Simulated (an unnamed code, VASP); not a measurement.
## ZrBrF: VASP beside the unnamed code

```
Zr Br F
1.0
     3.80769    0.00000    0.00000
     0.00000    3.84429    0.00000
     0.00000    0.00000    3.96276
Zr Br F
1 1 1
Direct
  0.00000 0.00000 0.00000
  0.50000 0.50000 0.00000
  0.50000 0.50000 0.50000
```

Change from the starting cell: species swapped into the TmCoC type (Pmmm, No. 47).

Alike in both runs: task relaxation of cell and atoms; functional PBE; k mesh 4 × 4 × 4; occupations gaussian, width 0.1 eV; no spin polarisation.

```csv
,VASP,unnamed code
version,VASP 6.6.1,unnamed code
potentials or method,"VASP PAW PBE potentials, release 64 (Zr_sv, Br, F_h), cutoff 910 eV","scalar-relativistic, plane waves, PAW"
valence electrons in the cell,26,26
```

|  | VASP | unnamed code | unnamed code less VASP |
| --- | --- | --- | --- |
| gap on the k mesh at the Fermi level, each at its own relaxed structure (eV) | none | none | - |
| relaxed volume (Å³/atom) | 22.36 | 24.04 | +1.675 |
| relaxed cell length with the largest relative difference (Å) | 4.974 | 5.280 | +0.3056 |

A gap of «none» marks a metal or a gap that the smearing closes. One of these differences is far larger than is usual between the two programs; its cause wasn't traced.

The k mesh is coarse, so the values compare programs but aren't converged. Noted on VASP's run: the cutoff is short for stress, so the pressure is rough; the volume moved by over 15 %.

Run times:

|  | VASP | unnamed code |
| --- | --- | --- |
| wall time | not given | 21 s |
| run on | 1 core | 1 thread |
| processor | Intel Xeon 6975P-C (Granite Rapids) | Intel Xeon Platinum 8488C (Sapphire Rapids) |
| launch command | `mpirun -np 1 vasp_std > vasp.out` | `dft run input.yaml --threads 1 --pin off --max-ram 2560MiB --backend cpu --events-out ev --progress --plain --runs-dir out` |

Each time is that of a single run on a shared host, so it is rough. The unnamed code's time covers its whole relaxation, of 14 steps. The unnamed code was a development build.
